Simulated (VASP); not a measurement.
## SnTeSe: single point with PBE+D3(BJ)

System: SnTeSe, a slab with vacuum.

```xyz
3
Lattice="3.9870 0.0000 0.0000 -1.9935 3.4528 0.0000 0.0000 0.0000 32.0000" Properties=species:S:1:pos:R:3 pbc="T T T"
Sn    0.0000    0.0000   16.0897
Se    0.0000    2.3019   17.5739
Te    1.9935    1.1509   14.3289
```

```json
{
 "Program": "VASP 6.6.1",
 "Task": "single point",
 "Functional": "PBE",
 "Dispersion": "D3(BJ)",
 "Potentials or basis": "VASP PAW PBE potentials, release 64 (Sn_d, Se, Te)",
 "Cutoff": "400 eV",
 "k mesh": "12 × 12 × 1",
 "Occupations": "gaussian, width 0.1 eV",
 "Spin": "no spin polarisation"
}
```

| Quantity | Value |
| --- | --- |
| Largest force | 0.628 eV/Å |
| Band gap on the k mesh | zero (bands 13 and 14 overlap by 0.01 eV) |
| Dispersion energy per atom | -0.271 eV |

Forces in eV/Å, atoms in the order of the input:
```
Sn   0.000  0.000 -0.161
Se   0.000  0.000  0.628
Te   0.000  0.000 -0.467
```

Levels at points of the mesh, in eV from the Fermi level:
```
           k point  band 11  band 12  band 13  band 14  band 15  band 16
(0.00, 0.00, 0.00)    -1.36    -0.02    -0.02     0.65     2.65     3.56
(0.50, 0.00, 0.00)    -2.64    -1.07    -0.59    -0.03     3.34     4.49
```

Run time: 3.4 min on 1 thread of Intel Xeon 8481C, on a shared host, peak memory 0.5 GiB.

Caveat: spin-orbit coupling is left out, which moves the levels of the heavy elements.
